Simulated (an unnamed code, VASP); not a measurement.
# Two plane-wave programs on CoO

Contents of POSCAR:

```
CoO
1.0
    2.5705263100      0.0000000000      0.0000000000
    0.0000000000      2.5705263100      0.0000000000
    0.0000000000      0.0000000000      2.5705263100
Co O
1 1
Direct
    0.0000000000      0.0000000000      0.0000000000
    0.5000000000      0.5000000000      0.5000000000
```

The input INCAR.step1:

```
SYSTEM = CoO
PREC     = Accurate       ! precision mode
ENCUT    = 520            ! plane-wave cutoff, eV
EDIFF    = 1E-5           ! SCF threshold, eV
ISMEAR   = -1             ! smearing method
SIGMA    = 0.05           ! smearing width, eV
LREAL    = .False.        ! projectors in reciprocal space
LASPH    = .True.         ! aspherical terms in the spheres
NELM     = 150            ! most SCF steps
ALGO     = Normal         ! electronic algorithm
ISIF     = 2              ! what is computed and relaxed
LWAVE    = .True.         ! write WAVECAR
LCHARG   = .False.        ! write CHGCAR
ISPIN    = 2              ! spin polarisation
MAGMOM   = 2 0            ! initial moments
LORBIT   = 11             ! projections on sites
LMAXMIX  = 4              ! l up to which the mixer works
NBANDS   = 18             ! bands
GGA      = PE             ! functional
```

INCAR.step2

```
SYSTEM = CoO
PREC     = Accurate       ! precision mode
ENCUT    = 520            ! plane-wave cutoff, eV
EDIFF    = 1E-7           ! SCF threshold, eV
ISMEAR   = -1             ! smearing method
SIGMA    = 0.05           ! smearing width, eV
LREAL    = .False.        ! projectors in reciprocal space
LASPH    = .True.         ! aspherical terms in the spheres
NELM     = 150            ! most SCF steps
ALGO     = Normal         ! electronic algorithm
ISIF     = 2              ! what is computed and relaxed
LWAVE    = .False.        ! write WAVECAR
LCHARG   = .False.        ! write CHGCAR
ISPIN    = 2              ! spin polarisation
MAGMOM   = 2 0            ! initial moments
LORBIT   = 11             ! projections on sites
LMAXMIX  = 4              ! l up to which the mixer works
GGA      = PE             ! functional
LHFCALC  = .True.         ! exact exchange
AEXX     = 0.25           ! exact-exchange fraction
HFSCREEN = 0.3            ! screening, 1/A
PRECFOCK = Normal       
NBANDS   = 18             ! bands
ISTART   = 1
```

File KPOINTS:

```
regular mesh
0
Gamma
  5 5 5
  0 0 0
```

input

```
crystal:
  lattice:
    - [2.57052631, 0.0, 0.0]
    - [0.0, 2.57052631, 0.0]
    - [0.0, 0.0, 2.57052631]
  atoms:
    - { symbol: Co, position: [0.0, 0.0, 0.0], spin: 2.0 }
    - { symbol: O, position: [0.5, 0.5, 0.5] }
hamiltonian:
  xc: { exchange: pbe, correlation: pbe, exx: { coeff: 0.25, omega: 0.3 } }
  pseudopotentials: { kind: paw }
magnetization:
  spin_polarized: true
kpoints:
  mp_grid: { grid: [5, 5, 5] }
  band_path:
    path:
      - [[0.0, 0.0, 0.0], [0.0, 0.5, 0.0], [0.5, 0.5, 0.0], [0.0, 0.0, 0.0], [0.5, 0.5, 0.5], [0.0, 0.5, 0.0]]
      - [[0.5, 0.5, 0.0], [0.5, 0.5, 0.5]]
    npoints: 4
scf:
  occupations: { method: fermi_dirac, width: 0.05 }
  n_extra_bands: 6
output:
  forces: true
  stress: true
  eigenvalues: true
  fatbands: false
```

Alike in both runs: functional PBE-based screened hybrid with a share of 0.25 of exact exchange and HFSCREEN = 0.3; k mesh 5 × 5 × 5; occupations fermi-dirac, width 0.05 eV; collinear spin.

|  | VASP | unnamed code |
| --- | --- | --- |
| version | VASP 6.6.1 | unnamed code |
| potentials or method | VASP PAW PBE potentials, release 64 (Co, O) | unnamed-code PAW |
| plane-wave cutoff (eV) | 520 | 420 |
| valence electrons in the cell | 15 | 23 |
| task | single point | band structure |

The unnamed code gave:

* gap on the k mesh at the Fermi level (eV): 3.11
* least direct gap on the mesh (eV): 3.56
* pressure (GPa): 13.3
* net moment per atom (μB): 1.50
* size of the moment on the site where the two differ most (μB): 2.64

Task: Estimate VASP's values.

Result: gap on the k mesh at the Fermi level (eV): 3.15; least direct gap on the mesh (eV): 3.59; pressure (GPa): 13.3; net moment per atom (μB): 1.50; size of the moment on the site where the two differ most (μB): 2.67.

VASP's potentials were made for PBE, not for PBE-based screened hybrid. Site moments also hang on the region over which each program counts them. VASP's potentials hold 15 valence electrons a cell and the unnamed code's 23, so a difference there can come from the potentials and not from the codes.

The k mesh is coarse, so the values compare programs but aren't converged. Noted on the unnamed code's run: the magnetic or orbital state may not be the lowest; the k mesh misses the band edges, so the gap on the mesh is wider than the one along the path.

How long it took:

- unnamed code: 35 s of wall time on 1 NVIDIA H100 GPU, with 2 threads of an AMD EPYC 7R13 (Zen 3).

Each run was timed once on a shared host, so it is rough. A time includes anything else that the run computed. The unnamed code was a development build. These times show the scale of the cost.
